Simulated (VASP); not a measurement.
Input of a VASP 6.6.1 run:

The input POSCAR:

```
PtS2
1.0
    3.7302736589      0.0000000000      0.0000000000
   -1.8651368295      3.2305117517      0.0000000000
    0.0000000000      0.0000000000      5.3788466078
Pt S
1 2
Direct
    0.0000000000      0.0000000000      0.0000000000
    0.3333333333      0.6666666667      0.2127905730
    0.6666666667      0.3333333333      0.7872094270
```

Contents of INCAR.step1:

```
  PREC = Accurate
  ENCUT = 520
  EDIFF = 1E-5
  ISMEAR = 0
  SIGMA = 0.01
  LREAL = False
  LASPH = True
  NELM = 100
  ALGO = Normal
  ISIF = 2
  LWAVE = True
  LCHARG = False
  NBANDS = 18
  GGA = PE
  KPAR = 4
```

The input INCAR.step2:

```
  PREC = Accurate
  ENCUT = 520
  EDIFF = 1E-6
  ISMEAR = 0
  SIGMA = 0.01
  LREAL = False
  LASPH = True
  NELM = 100
  ALGO = Normal
  ISIF = 2
  LWAVE = False
  LCHARG = False
  GGA = PE
  LHFCALC = True
  HFSCREEN = 0.2079
  PRECFOCK = Normal
  NBANDS = 18
  ISTART = 1
  KPAR = 4
```

File KPOINTS:

```
regular mesh
0
Gamma
  6 6 4
```

Potentials or basis: VASP PAW PBE potentials, release 64 (Pt, S).

Launch:

```sh
$ cat potpaw_PBE.64/Pt/POTCAR potpaw_PBE.64/S/POTCAR > POTCAR
$ cp INCAR.step1 INCAR
$ mpirun -np 4 vasp_std > vasp.out
$ cp INCAR.step2 INCAR
$ mpirun -np 4 vasp_std > vasp.out
```

Q: Predict the largest force.

A: 0.375 eV/Å.

Q: What does it give for the band gap on the k mesh?

A: 1.49 eV (least direct gap 1.96 eV).

Q: What does it give for the pressure?

A: -9.2 GPa.

Forces in eV/Å, atoms in the order of the input:
```
Pt   0.000  0.000  0.000
S    0.000  0.000 -0.375
S    0.000  0.000  0.375
```

Caveat: the cell differs from its parent crystal (strain +5.0%); the stress differs along the axes, from -13 to -2 GPa; the PAW data sets were made with another functional, which shifts forces and pressure a little; spin-orbit coupling is left out, which moves the levels of the heavy elements; this functional lacks dispersion, which binds layers or chains, so the pressure and a relaxed spacing across them are unreliable. A k mesh can miss the band edges.

The HSE06 single point behind this (3 atoms in its input) took 27 min of wall time on 4 MPI ranks of virtual AMD Turin. The host was shared, so the time is rough.
